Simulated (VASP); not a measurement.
A run of VASP 6.6.1 is set up as follows.

The input INCAR:

```
SYSTEM = K16Li
PREC = Accurate ; ENCUT = 520
EDIFF = 1E-6 ; ISMEAR = -1
SIGMA = 0.15 ; LREAL = Auto
LASPH = .TRUE. ; NELM = 80
ALGO = Normal ; ISIF = 2
LWAVE = .FALSE. ; LCHARG = .TRUE.
GGA = CA ; LELF = .TRUE.
LVHAR = .TRUE. ; NBANDS = 88
```

File KPOINTS:

```
regular mesh
0
G
  1 1 1
  0 0 0
```

Contents of POSCAR:

```
K16Li
1.0
    8.9520000000      0.0000000000      0.0000000000
    0.0000000000      8.9520000000      0.0000000000
    0.0000000000      0.0000000000      8.9520000000
K Li
16 1
Direct
   -0.1136729223      0.1020554066      0.0986260054
    0.5222408400      0.0031724754      0.1121090259
    0.0274463807      0.4908512064     -0.0137287757
   -0.1187109026     -0.0201630920      0.4473637176
    0.2142984808      0.2853775693      0.2837354781
    0.3773458445      0.5415214477     -0.0506032172
    0.5185768543     -0.2187779267      0.5397006256
    0.6054624665      0.3631925827      0.1760723861
    0.1338695264      0.5267202860      0.4822274352
    0.1874776586      0.7957439678      0.2266979446
    0.2858690795      0.1492068811      0.7088471850
    0.6356121537      0.4023905273      0.5086461126
    0.7078194817      0.7185991957      0.1436662198
    0.7862712243      0.1351876676      0.7321715818
    0.2095397676      0.8593833780      0.8186438785
    0.7853552279      0.6879021448      0.7603887399
    0.6205205541      0.1447497766      0.3876340483
```

Potentials or basis: VASP PAW LDA potentials, release 64 (K_sv, Li_sv).

Command:

```bash
$ cat potpaw_LDA.64/K_sv/POTCAR potpaw_LDA.64/Li_sv/POTCAR > POTCAR
$ mpirun -np 1 vasp_gam > vasp.out
```

(1) Predict the largest force.

(2) Predict the band gap on the k mesh.

Answers

(1) 1.108 eV/Å.

(2) zero (an odd number of electrons rules out a gap without spin polarisation).

Caveat: the k points lie up to 0.70 Å⁻¹ apart, too coarse for converged energies and pressures of a metal; the atoms stand as in a frame of molecular dynamics.

Cost: the LDA single point behind this (17 atoms in its input) needed 88 s of wall time on one MPI rank of Intel Xeon 8481C. The host was shared with other jobs.
